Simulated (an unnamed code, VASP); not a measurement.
Ge2Sb2O in VASP and in the unnamed code

Contents of INCAR:

```
  ALGO = Fast
  EDIFF = 1E-6
  EDIFFG = -0.04
  ENCUT = 600
  GGA = PE
  IBRION = 2
  ISIF = 3
  ISMEAR = 0
  LASPH = True
  LCHARG = False
  LREAL = False
  LWAVE = False
  NELM = 60
  NSW = 90
  PREC = Accurate
  SIGMA = 0.1
```

The input KPOINTS:

```
k-points
0
Gamma
  6 6 6
```

POSCAR

```
Ge2Sb2O
1.0
   -2.2448641208      2.2448641208      5.6234783119
    2.2448641208     -2.2448641208      5.6234783119
    2.2448641208      2.2448641208     -5.6234783119
Ge Sb O
2 2 1
Direct
    0.7500000000      0.2500000000      0.5000000000
    0.2500000000      0.7500000000      0.5000000000
    0.5000000000      0.0000000000      0.5000000000
    0.0000000000      0.5000000000      0.5000000000
    0.0000000000      0.0000000000      0.0000000000
```

Input for the unnamed code:

```yaml
crystal:
  lattice:
    - [-2.2448641208, 2.2448641208, 5.6234783119]
    - [2.2448641208, -2.2448641208, 5.6234783119]
    - [2.2448641208, 2.2448641208, -5.6234783119]
  atoms:
    - { symbol: Ge, position: [0.75, 0.25, 0.5] }
    - { symbol: Ge, position: [0.25, 0.75, 0.5] }
    - { symbol: Sb, position: [0.5, 0.0, 0.5] }
    - { symbol: Sb, position: [0.0, 0.5, 0.5] }
    - { symbol: O, position: [0.0, 0.0, 0.0] }
basis:
  ecutwfc: 420
kpoints:
  mp_grid: { grid: [6, 6, 6] }
hamiltonian:
  xc: pbe
scf:
  occupations: { method: gaussian, width: 0.1 }
  lower_state_search: "off"
output:
  forces: true
  stress: true
  eigenvalues: true
relax:
  adjacent_minimum: "off"
  f_tol: 0.04
  max_steps: 70
  cell: { stress_tol: 0.4 }
```

Alike in both runs: task relaxation of cell and atoms; functional PBE; k mesh 6 × 6 × 6; occupations gaussian, width 0.1 eV; no spin polarisation.

|  | VASP | unnamed code |
| --- | --- | --- |
| version | VASP 6.6.1 | unnamed code |
| potentials or method | VASP PAW PBE potentials, release 64 (Ge_d, Sb, O) | scalar-relativistic, plane waves, PAW |
| plane-wave cutoff (eV) | 600 | 420 |
| valence electrons in the cell | 44 | 64 |

|  | VASP | unnamed code | unnamed code less VASP |
| --- | --- | --- | --- |
| gap on the k mesh at the Fermi level, each at its own relaxed structure (eV) | none | none | - |
| relaxed volume (Å³/atom) | 22.82 | 22.96 | +0.132 |
| relaxed length of the cell vector where the two differ most in proportion (Å) | 6.539 | 6.539 | +0.0001 |

A gap of «none» marks a metal or a gap that the smearing closes. VASP's potentials hold 44 valence electrons a cell and the unnamed code's 64, so a difference there can come from the potentials and not from the codes.

Neither program's run includes spin-orbit coupling.

How long it took:

|  | VASP | unnamed code |
| --- | --- | --- |
| wall time | not given | 27 s |
| run on | 1 core | 1 thread |
| processor | virtual AMD Turin | Intel Xeon Platinum 8259CL (Skylake/Cascade Lake) |
| launch command | `mpirun -np 1 vasp_std > vasp.out` | `dft run input.yaml --threads 1 --pin off --max-ram 2560MiB --backend cpu --events-out ev --progress --plain --runs-dir out` |

Each run was timed once on a host shared with other jobs, which can slow it. The unnamed code's time covers its whole relaxation, of 4 steps. The unnamed code was a development build. These times show the scale of the cost.
